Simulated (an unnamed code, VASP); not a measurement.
**N: VASP beside the unnamed code**

The input POSCAR:

```
N
1.0
    3.6204208593      0.0000000000      0.0000000000
   -1.8102104297      3.1353764365      0.0000000000
    0.0000000000      0.0000000000      7.6409886428
N
4
Direct
    0.3333333333      0.6666666667      0.3215760740
    0.3333333333      0.6666666667      0.1784239260
    0.6666666667      0.3333333333      0.8215760740
    0.6666666667      0.3333333333      0.6784239260
```

Contents of INCAR.step1:

```
SYSTEM = N
  PREC = Accurate
  ENCUT = 520
  EDIFF = 1E-5
  ISMEAR = 0
  SIGMA = 0.01
  LREAL = .FALSE.
  LASPH = .TRUE.
  NELM = 100
  ALGO = Normal
  ISIF = 2
  LWAVE = .TRUE.
  NBANDS = 18
  GGA = PE
```

File INCAR.step2:

```
SYSTEM = N
  PREC = Accurate
  ENCUT = 520
  EDIFF = 1E-6
  ISMEAR = 0
  SIGMA = 0.01
  LREAL = .FALSE.
  LASPH = .TRUE.
  NELM = 100
  ALGO = Normal
  ISIF = 2
  LWAVE = .FALSE.
  LCHARG = .TRUE.
  GGA = PE
  LHFCALC = .TRUE.
  HFSCREEN = 0.2079
  PRECFOCK = Normal
  LELF = .TRUE.
  LVHAR = .TRUE.
  NBANDS = 18
  ISTART = 1
```

The input KPOINTS:

```
Automatic mesh
0
G
  6 6 2
  0 0 0
```

Input for the unnamed code:

```yaml
crystal:
  lattice:
    - [3.6204208593, 0.0, 0.0]
    - [-1.8102104297, 3.1353764365, 0.0]
    - [0.0, 0.0, 7.6409886428]
  atoms:
    - { symbol: "N", position: [0.3333333333, 0.6666666667, 0.321576074] }
    - { symbol: "N", position: [0.3333333333, 0.6666666667, 0.178423926] }
    - { symbol: "N", position: [0.6666666667, 0.3333333333, 0.821576074] }
    - { symbol: "N", position: [0.6666666667, 0.3333333333, 0.678423926] }
kpoints:
  mp_grid: { grid: [6, 6, 2] }
  band_path:
    path:
      - [0.0, 0.0, 0.0]
      - [0.5, 0.0, 0.0]
      - [0.3333333333, 0.3333333333, 0.0]
      - [0.0, 0.0, 0.5]
      - [0.5, 0.0, 0.5]
      - [0.3333333333, 0.3333333333, 0.5]
      - [0.125, 0.177083, 0.0]
      - [0.0, 0.5, 0.0]
    npoints: 1
hamiltonian:
  xc: hse06
scf:
  occupations: { method: fixed }
  n_extra_bands: 5
output:
  forces: true
  stress: true
  eigenvalues: true
  write_density: true
  write_potential: true
  elf: true
  volumetric_format: npy
```

Change from the starting cell: biaxial xy strain +1.1%.

Alike in both runs: task single point; functional HSE06; k mesh 6 × 6 × 2; no spin polarisation.

|  | VASP | unnamed code |
| --- | --- | --- |
| version | VASP 6.6.1 | unnamed code |
| potentials or method | VASP PAW PBE potentials, release 64 (N) | plane waves, PAW |
| plane-wave cutoff (eV) | 520 | 420 |
| occupations | gaussian, width 0.01 eV | fixed |
| valence electrons in the cell | 20 | 20 |

VASP gave:

* gap on the k mesh at the Fermi level (eV): 9.35
* pressure (GPa): 2.4
* traceless stress, the component that is largest in VASP (GPa): 3.80
* rms of the force components (eV/Å): 0.868

Which values does the unnamed code return?

gap on the k mesh at the Fermi level (eV): 9.42; pressure (GPa): -0.4; traceless stress, the component that is largest in VASP (GPa): -2.31; rms of the force components (eV/Å): 0.461.

Atom by atom the forces differ by 1.329 eV/Å (rms over components). The unnamed code's warnings: stress exchange threshold loose, stress scf threshold loose.

Noted on VASP's run: the standard files for N, O and F lose accuracy on very short bonds.

Time and hardware:

- unnamed code: 37 s of wall time on 4 threads of an Arm Neoverse N1, started by `dft run input.yaml --threads 4 --pin off --max-ram 3686MiB --backend cpu --events-out ev --progress --plain --runs-dir out`.

Each run was timed once on a host shared with other jobs, which can slow it. A time includes anything else that the run computed. The unnamed code was a development build.
